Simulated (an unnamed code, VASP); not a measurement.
Two plane-wave programs on CdS

File INCAR:

```
  PREC = Accurate
  ENCUT = 630
  EDIFF = 1E-6
  ISMEAR = -1
  SIGMA = 0.2
  LREAL = F
  LASPH = T
  NELM = 120
  ALGO = Normal
  ISIF = 2
  LWAVE = F
  LCHARG = T
  GGA = PS
  LELF = T
  LVHAR = T
  NBANDS = 34
  GGA_COMPAT = F
```

The input KPOINTS:

```
Automatic mesh
0
Gamma
  6 6 4
```

POSCAR

```
CdS
1.0
    4.1646212372      0.0000000000      0.0000000000
   -2.0823106186      3.6066677886      0.0000000000
    0.0000000000      0.0000000000      6.7659754123
Cd S
2 2
Direct
    0.3333333333      0.6666666667     -0.0009650885
    0.6666666667      0.3333333333      0.4990349115
    0.3333333333      0.6666666667      0.3759650885
    0.6666666667      0.3333333333      0.8759650885
```

Input for the unnamed code:

```yaml
crystal:
  lattice:
    - [4.1646212372, 0.0, 0.0]
    - [-2.0823106186, 3.6066677886, 0.0]
    - [0.0, 0.0, 6.7659754123]
  atoms:
    - { symbol: Cd, position: [0.3333333333, 0.6666666667, -0.0009650885] }
    - { symbol: Cd, position: [0.6666666667, 0.3333333333, 0.4990349115] }
    - { symbol: S, position: [0.3333333333, 0.6666666667, 0.3759650885] }
    - { symbol: S, position: [0.6666666667, 0.3333333333, 0.8759650885] }
kpoints:
  mp_grid: { grid: [6, 6, 4] }
hamiltonian:
  xc: pbesol
scf:
  occupations: { method: fermi_dirac, width: 0.2 }
  n_extra_bands: 5
output:
  forces: true
  stress: true
  eigenvalues: true
```

Alike in both runs: task single point; functional PBEsol; k mesh 6 × 6 × 4; occupations fermi-dirac, width 0.2 eV; no spin polarisation.

|  | VASP | unnamed code |
| --- | --- | --- |
| version | VASP 6.6.1 | unnamed code |
| potentials or method | VASP PAW PBE potentials, release 64 (Cd_sv_GW, S) | plane waves |
| plane-wave cutoff (eV) | 630 | 420 |
| valence electrons in the cell | 52 | 52 |

```tsv
	VASP	unnamed code	unnamed code less VASP
pressure (GPa)	-1.7	-1.6	+0.08
```

VASP's potentials were made for PBE, not for PBEsol.

Time and hardware:

- unnamed code: 2.7 s of wall time on 4 threads of an Arm Neoverse N1, started by `dft run input.yaml --threads 4 --pin off --max-ram 3686MiB --backend cpu --events-out ev --progress --plain --runs-dir out`.

Each time is that of a single run on a host shared with other jobs, which can slow it. A time includes anything else that the run computed. The unnamed code was a development build. These times show the scale of the cost.
